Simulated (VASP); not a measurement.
# Zr in VASP: notebook

The runs below take Zr through single point, with PBE.

All numbers are computed with VASP 6.6.1; they aren't measurements. Logs are shortened: lines on timing, memory, paths and dates and some standing lists are left out, and cuts for length are marked.

## 1. The cell of the first run

The structure is cubic, space group Im-3m (No. 229). The conventional cell has a = 3.575 Å, b = 3.575 Å, c = 3.575 Å, α = 90.00°, β = 90.00°, γ = 90.00°. Zr (site symmetry m-3m) has 14 Zr at 3.10 to 3.57 Å within 4.1 Å.

This isn't the form of Zr at room conditions, which is hcp.

## 2. Single point, PBE, non-collinear spin, zero start, spin-orbit coupling

File INCAR:

```
SYSTEM = Zr
ALGO = Normal
EDIFF = 1E-7
ENCUT = 520
GGA = PE
GGA_COMPAT = .FALSE.
ISIF = 2
ISMEAR = -1
LASPH = .TRUE.
LCHARG = .TRUE.
LMAXMIX = 4
LNONCOLLINEAR = .TRUE.
LORBIT = 11
LORBMOM = .TRUE.
LREAL = .FALSE.
LSORBIT = .TRUE.
LVHAR = .TRUE.
LWAVE = .FALSE.
MAGMOM = 0 0 0
NBANDS = 23
NELM = 150
PREC = Accurate
SIGMA = 0.05
```

File KPOINTS:

```
k-points
0
G
  16 16 16
  0 0 0
```

File POSCAR:

```
Zr
1.0
   -1.7874363926      1.7874363926      1.7874363926
    1.7874363926     -1.7874363926      1.7874363926
    1.7874363926      1.7874363926     -1.7874363926
Zr
1
Direct
    0.0000000000      0.0000000000      0.0000000000
```

Potentials or basis: VASP PAW PBE potentials, release 64 (Zr_sv).

Command:

```bash
cat potpaw_PBE.64/Zr_sv/POTCAR > POTCAR
mpirun -np 1 vasp_ncl > vasp.out
```

OUTCAR:

```text
SYSTEM = Zr
   EDIFF = 1E-7
   ENCUT = 520
   GGA = PE
   ISIF = 2
   ISMEAR = -1
   LASPH = .TRUE.
   LNONCOLLINEAR = .TRUE.
   LORBIT = 11
   LREAL = .FALSE.
   LSORBIT = .TRUE.
   NELM = 150
   PREC = Accurate

 ion  position               nearest neighbor table
   1  0.000  0.000  0.000-

  LATTYP: Found a body centered cubic cell.
 ALAT       =     3.5748727852

  Lattice vectors:

 A1 = (  -1.7874363926,   1.7874363926,   1.7874363926)
 A2 = (   1.7874363926,  -1.7874363926,   1.7874363926)
 A3 = (   1.7874363926,   1.7874363926,  -1.7874363926)

Analysis of symmetry for initial positions (statically):
=====================================================================
 Subroutine PRICEL returns:
 Original cell was already a primitive cell.

 Routine SETGRP: Setting up the symmetry group for a
 body centered cubic supercell.

 Subroutine GETGRP returns: Found 48 space group operations
 (whereof 48 operations were pure point group operations)
 out of a pool of 48 trial point group operations.

The static configuration has the point symmetry O_h .

Analysis of symmetry for dynamics (positions and initial velocities):
=====================================================================
 Subroutine PRICEL returns:
 Original cell was already a primitive cell.

 Routine SETGRP: Setting up the symmetry group for a
 body centered cubic supercell.

 Subroutine GETGRP returns: Found 48 space group operations
 (whereof 48 operations were pure point group operations)
 out of a pool of 48 trial point group operations.

The dynamic configuration has the point symmetry O_h .

Analysis of structural, dynamic, and magnetic symmetry:
=====================================================================
 Subroutine PRICEL returns:
 Original cell was already a primitive cell.

 Routine SETGRP: Setting up the symmetry group for a
 body centered cubic supercell.

 Subroutine GETGRP returns: Found 48 space group operations
 (whereof 48 operations were pure point group operations)
 out of a pool of 48 trial point group operations.

The overall configuration has the point symmetry O_h .

 Subroutine INISYM returns: Found 48 space group operations
 (whereof 48 operations are pure point group operations),
 and found     1 'primitive' translations

----------------------------------------------------------------------------------------

                                     Primitive cell

  volume of cell :      22.8429

  direct lattice vectors                    reciprocal lattice vectors
    -1.787436393  1.787436393  1.787436393     0.000000000  0.279730234  0.279730234
     1.787436393 -1.787436393  1.787436393     0.279730234  0.000000000  0.279730234
     1.787436393  1.787436393 -1.787436393     0.279730234  0.279730234  0.000000000

  length of vectors
     3.095930647  3.095930647  3.095930647     0.395598290  0.395598290  0.395598290

  position of ions in fractional coordinates (direct lattice)
     0.000000000  0.000000000  0.000000000

  ion indices of the primitive-cell ions
   primitive index   ion index
                 1           1

----------------------------------------------------------------------------------------

 KPOINTS: k-points

Automatic generation of k-mesh.
 Grid dimensions read from file:
 generate k-points for:   16   16   16

 Generating k-lattice:

  Cartesian coordinates                     Fractional coordinates (reciprocal lattice)
     0.000000000  0.017483140  0.017483140     0.062500000  0.000000000  0.000000000
     0.017483140  0.000000000  0.017483140     0.000000000  0.062500000  0.000000000
     0.017483140  0.017483140  0.000000000     0.000000000  0.000000000  0.062500000

  Length of vectors
     0.024724893  0.024724893  0.024724893

  Shift w.r.t. Gamma in fractional coordinates (k-lattice)
[... 47 lines left out ...]
   LNONCOLLINEAR =      T non collinear calculations
   LSORBIT =      T    spin-orbit coupling
   LASPH  =      T    aspherical Exc in radial PAW
   ENCUT  =  520.0 eV  38.22 Ry    6.18 a.u.   5.76  5.76  5.76*2*pi/ulx,y,z
   NELM   =    150;   NELMIN=  2; NELMDL= -5     # of ELM steps
   EDIFF  = 0.1E-06   stopping-criterion for ELM
   LREAL  =      F    real-space projection
   EDIFFG = 0.1E-05   stopping-criterion for IOM
   NSW    =      0    number of steps for IOM
   IBRION =     -1    ionic relax: 0-MD 1-quasi-New 2-CG
   NFREE  =      0    steps in history (QN), initial steepest desc. (CG)
   ISIF   =      2    stress and relaxation
   ISYM   =      2    0-nonsym 1-usesym 2-fastsym
   POTIM  = 0.5000    time-step for ionic-motion
   TEBEG  =    0.0;   TEEND  =   0.0 temperature during run
   PSTRESS=    0.0 pullay stress
   NELECT =      12.0000    total number of electrons
   NUPDOWN=      -1.0000    fix difference up-down
   EMIN   =  10.00;   EMAX   =-10.00  energy-range for DOS
   EFERMI =   0.00;   METHOD = LEGACY
   ISMEAR =    -1;   SIGMA  =   0.05  broadening in eV -4-tet -1-fermi 0-gaus
   EFERMI_NEDOS =   21; number of points for ismear=-14 and -15
   IALGO  =     38    algorithm
   IMIX   =      4    mixing-type and parameters
     AMIX     =   0.40;   BMIX     =  1.00
     AMIX_MAG =   1.60;   BMIX_MAG =  1.00
  volume/ion in A,a.u.               =      22.84       154.15
  Fermi-wavevector in a.u.,A,eV,Ry     =   1.320945  2.496224 23.740738  1.744895
  Thomas-Fermi vector in A             =   2.450734
   LORBIT       =     11    0 simple, 1 ext, 2 COOP (PROOUT), +10 PAW based schemes
   GGA     = PE    functional components
   LHFCALC =     F    Hartree Fock is set to
   AEXX    =    0.0000 exact exchange contribution
   IVDW    =     0    specifies the selected vdW correction
   LEPSILON=     F    determine dielectric tensor
   LRPA    =     F    only Hartree local field effects (RPA)
  energy-cutoff  :      520.00
  volume of cell :       22.84
 maximum number of plane-waves:      1260
   NGX = 11   NGY = 11   NGZ = 11

 number of electron      12.0000000 magnetization       0.0000000      0.0000000      0.0000000

 number of electron      12.0000000 magnetization       0.0000000     -0.0000000      0.0000000

 number of electron      12.0000000 magnetization      -0.0000000      0.0000000     -0.0000000

 Free energy of the ion-electron system (eV)
  ---------------------------------------------------
  ext. energy  EPLUGINS =         0.00000000
  ---------------------------------------------------
  free energy    TOTEN  =        -8.51565545 eV

  energy without entropy =       -8.49994851  energy(sigma->0) =       -8.50780198

 E-fermi :   8.9169     XC(G=0): -11.1632

 val. band max:        8.9149779785   @ k =  -0.3750  -0.4375   0.0625
 cond. band min:       8.9368860380   @ k =   0.1250   0.1250   0.0625
 fundamental gap:      0.0219080595
 Fermi energy:         8.9169496228

 k-point     1 :       0.0000    0.0000    0.0000
  band No.  band energies     occupation
      1     -39.5344      1.00000
      2     -39.5344      1.00000
      3     -18.2167      1.00000
      4     -18.2167      1.00000
      5     -16.4378      1.00000
      6     -16.4378      1.00000
[... 613 lines left out ...]
     22      20.1644      0.00000
     23      21.7732      0.00000

 [... further k-points ...]

------------------------ aborting loop because EDIFF is reached ----------------------------------------

  FORCE on cell =-STRESS in cart. coord.  units (eV):
  Direction    XX          YY          ZZ          XY          YZ          ZX
  --------------------------------------------------------------------------------------
  -------------------------------------------------------------------------------------
  Total       -0.0016277     -0.0016277     -0.0016277     -0.0000000      0.0000000      0.0000000
  in kB       -0.1141654     -0.1141654     -0.1141654     -0.0000000      0.0000000      0.0000000
  external PRESSURE =      -0.1141654 kB  Pullay stress =       0.0000000 kB

 VOLUME and BASIS-vectors are now :
 -----------------------------------------------------------------------------
  energy-cutoff  :      520.00
  volume of cell :       22.84
      direct lattice vectors                 reciprocal lattice vectors
    -1.787436393  1.787436393  1.787436393     0.000000000  0.279730234  0.279730234
     1.787436393 -1.787436393  1.787436393     0.279730234  0.000000000  0.279730234
     1.787436393  1.787436393 -1.787436393     0.279730234  0.279730234  0.000000000

 POSITION                                       TOTAL-FORCE (eV/Angst)
 -----------------------------------------------------------------------------------
      0.00000      0.00000      0.00000        -0.000000      0.000000     -0.000000
 -----------------------------------------------------------------------------------
    total drift:                                0.000000      0.000000      0.000000

  FREE ENERGIE OF THE ION-ELECTRON SYSTEM (eV)
  ---------------------------------------------------
  free  energy   TOTEN  =        -8.5156554541 eV

  energy  without entropy=       -8.4999485119  energy(sigma->0) =       -8.50780198

 orbital moment (x)

 # of ion     p       d       tot
 ----------------------------------------
  1        -0.000  -0.000  -0.000
 ----------------------------------------
           -0.000  -0.000  -0.000

 orbital moment (y)

 # of ion     p       d       tot
 ----------------------------------------
  1        -0.000   0.000   0.000
 ----------------------------------------
           -0.000   0.000   0.000

 orbital moment (z)

 # of ion     p       d       tot
 ----------------------------------------
  1         0.000   0.000   0.000
 ----------------------------------------
            0.000   0.000   0.000

 Spin-Orbit-Coupling matrix elements

 Ion:    1  E_soc:     -0.1444155
 l=   1
     0.0000000    -0.0233600    -0.0233600
    -0.0233600     0.0000000    -0.0233600
    -0.0233600    -0.0233600     0.0000000
 l=   2
     0.0000000    -0.0001194     0.0000000    -0.0001194    -0.0005898
    -0.0001194     0.0000000    -0.0004424    -0.0001194    -0.0001475
     0.0000000    -0.0004424     0.0000000    -0.0004424     0.0000000
    -0.0001194    -0.0001194    -0.0004424     0.0000000    -0.0001475
    -0.0005898    -0.0001475     0.0000000    -0.0001475     0.0000000
 l=   3
     0.0000000     0.0000000     0.0000000     0.0000000     0.0000000     0.0000000     0.0000000
     0.0000000     0.0000000     0.0000000     0.0000000     0.0000000     0.0000000     0.0000000
     0.0000000     0.0000000     0.0000000     0.0000000     0.0000000     0.0000000     0.0000000
     0.0000000     0.0000000     0.0000000     0.0000000     0.0000000     0.0000000     0.0000000
     0.0000000     0.0000000     0.0000000     0.0000000     0.0000000     0.0000000     0.0000000
     0.0000000     0.0000000     0.0000000     0.0000000     0.0000000     0.0000000     0.0000000
     0.0000000     0.0000000     0.0000000     0.0000000     0.0000000     0.0000000     0.0000000

 total charge

# of ion       s       p       d       tot
------------------------------------------
    1        2.227   5.948   1.703   9.878

 magnetization (x)

# of ion       s       p       d       tot
------------------------------------------
    1       -0.000   0.000   0.000  -0.000

 magnetization (y)

# of ion       s       p       d       tot
------------------------------------------
    1        0.000  -0.000   0.000   0.000

 magnetization (z)

# of ion       s       p       d       tot
------------------------------------------
    1       -0.000   0.000   0.000   0.000
```

Run time: 2.5 min. Hardware: 1 thread of Intel Xeon 8259CL, shared host; peak memory 0.26 GiB.

What came out:

```
Free energy                                           : -8.5157 eV
Pressure                                              : 0.0 GPa
Net moment                                            : 0.00 μB per cell
Valence electrons inside the program's atomic spheres : Zr 9.88
```

Moments on the atoms (μB; x, y, z):
```
Zr  0.00 0.00 0.00
```

## 3. Single point, PBE

File INCAR:

```
  PREC = Accurate
  ENCUT = 520
  EDIFF = 1E-6
  ISMEAR = -1
  SIGMA = 0.05
  LREAL = False
  LASPH = True
  NELM = 100
  ALGO = Normal
  ISIF = 2
  LWAVE = False
  LCHARG = False
  GGA = PE
  NBANDS = 12
```

File KPOINTS:

```
regular mesh
0
Gamma
  16 16 16
```

File POSCAR:

```
Zr
1.0
   -1.7874363924      1.7874363924      1.7874363924
    1.7874363924     -1.7874363924      1.7874363924
    1.7874363924      1.7874363924     -1.7874363924
Zr
1
Direct
    0.0000000000      0.0000000000      0.0000000000
```

Potentials or basis: VASP PAW PBE potentials, release 64 (Zr_sv).

Command:

```bash
cat potpaw_PBE.64/Zr_sv/POTCAR > POTCAR
mpirun -np 1 vasp_std > vasp.out
```

It took 29 s on 1 thread of Intel Xeon 8259CL, shared host; peak memory 0.17 GiB.

It converged, with:

```yaml
Free_energy: -8.4434 eV
Pressure: 0.0 GPa
Band_gap_on_the_k_mesh: zero (bands 6 and 7 overlap by 1.88 eV)
```

Levels at points of the mesh, in eV from the Fermi level:
```tsv
k point	band 2	band 3	band 4	band 5	band 6	band 7	band 8	band 9	band 10	band 11
(0.00, 0.00, 0.00)	-25.94	-25.94	-25.94	-5.39	1.14	1.14	1.14	3.66	3.66	12.46
(0.50, 0.00, 0.00)	-26.96	-26.26	-25.95	-2.83	-0.69	1.68	3.66	4.34	6.45	10.08
(0.50, 0.50, 0.50)	-26.64	-26.64	-26.64	-2.60	-2.60	5.76	5.76	5.76	7.55	7.55
```

## 4. Single point, PBE

File INCAR:

```
SYSTEM = Zr
PREC = Accurate
ENCUT = 520
EDIFF = 1E-6
ISMEAR = -1
SIGMA = 0.05
LREAL = .False.
LASPH = .True.
NELM = 100
ALGO = Normal
ISIF = 2
LWAVE = .False.
LCHARG = .False.
GGA = PE
NBANDS = 12
```

File KPOINTS:

```
regular mesh
0
Gamma
  16 16 16
  0 0 0
```

POSCAR is that of step 3.

Command:

```bash
cat potpaw_PBE.64/Zr_sv/POTCAR > POTCAR
mpirun -np 1 vasp_std > vasp.out
```

It took 24 s on 1 thread of Intel Xeon 8259CL, shared host; peak memory 0.16 GiB.

It converged, with:

```yaml
Free_energy: -8.4434 eV
Pressure: 0.0 GPa
Band_gap_on_the_k_mesh: zero (bands 6 and 7 overlap by 1.88 eV)
```

Levels at points of the mesh, in eV from the Fermi level:
```
           k point  band 2  band 3  band 4  band 5  band 6  band 7  band 8  band 9  band 10  band 11
(0.00, 0.00, 0.00)  -25.94  -25.94  -25.94   -5.39    1.14    1.14    1.14    3.66     3.66    12.46
(0.50, 0.00, 0.00)  -26.96  -26.26  -25.95   -2.83   -0.69    1.68    3.66    4.34     6.45    10.08
(0.50, 0.50, 0.50)  -26.64  -26.64  -26.64   -2.60   -2.60    5.76    5.76    5.76     7.55     7.55
```

## 5. Single point, PBE (z stretched by -1 % at fixed volume)

File INCAR:

```
PREC = Accurate
ENCUT = 520
EDIFF = 1E-6
ISMEAR = -1
SIGMA = 0.05
LREAL = F
LASPH = T
NELM = 60
ALGO = Normal
ISIF = 2
LWAVE = F
LCHARG = F
GGA = PE
NBANDS = 12
```

File KPOINTS:

```
Automatic mesh
0
Gamma
  16 16 16
```

File POSCAR:

```
Zr
1.0
   -1.7964411668      1.7964411668      1.7695620285
    1.7964411668     -1.7964411668      1.7695620285
    1.7964411668      1.7964411668     -1.7695620285
Zr
1
Direct
    0.0000000000      0.0000000000      0.0000000000
```

Command:

```bash
cat potpaw_PBE.64/Zr_sv/POTCAR > POTCAR
mpirun -np 1 vasp_std > vasp.out
```

Run time: 62 s. Hardware: 1 thread of Intel Xeon 8259CL, shared host; peak memory 0.21 GiB.

Results (log left out):

* Free energy: -8.4436 eV
* Pressure: 0.0 GPa
* Band gap on the k mesh: zero (bands 6 and 7 overlap by 1.86 eV)

Stress tensor (GPa, compression positive):
```
 0.15  0.00  0.00
 0.00  0.15  0.00
 0.00  0.00 -0.19
```

Levels at points of the mesh, in eV from the Fermi level:
| k point | band 2 | band 3 | band 4 | band 5 | band 6 | band 7 | band 8 | band 9 | band 10 | band 11 |
| --- | --- | --- | --- | --- | --- | --- | --- | --- | --- | --- |
| (0.00, 0.00, 0.00) | -25.94 | -25.94 | -25.94 | -5.39 | 1.04 | 1.19 | 1.19 | 3.55 | 3.76 | 12.38 |
| (0.50, 0.00, 0.00) | -26.96 | -26.26 | -25.95 | -2.83 | -0.74 | 1.71 | 3.71 | 4.39 | 6.46 | 10.06 |
| (0.50, 0.50, 0.00) | -26.96 | -26.25 | -25.94 | -2.82 | -0.58 | 1.61 | 3.53 | 4.28 | 6.43 | 10.12 |
| (0.50, 0.50, 0.50) | -26.65 | -26.65 | -26.62 | -2.62 | -2.59 | 5.74 | 5.74 | 5.79 | 7.44 | 7.44 |

## 6. Overview

| spin | cell | gap on the mesh (eV) | pressure (GPa) |
| --- | --- | --- | --- |
| non-collinear, zero start, SOC | a = 3.096 Å, angles 109.5°, 1 atom | - | 0.0 |
| off | a = 3.096 Å, angles 109.5°, 1 atom | none | 0.0 |
| off | a = 3.096 Å, angles 109.1, 109.1, 110.3°, 1 atom | none | 0.0 |

Alike in all rows: task single point; level PBE; potentials or basis VASP PAW PBE potentials, release 64 (Zr_sv); k mesh 16 × 16 × 16; cutoff (eV) 520; smearing fermi-dirac 0.05 eV.

Absolute energies hang on the potentials; compare differences alone.
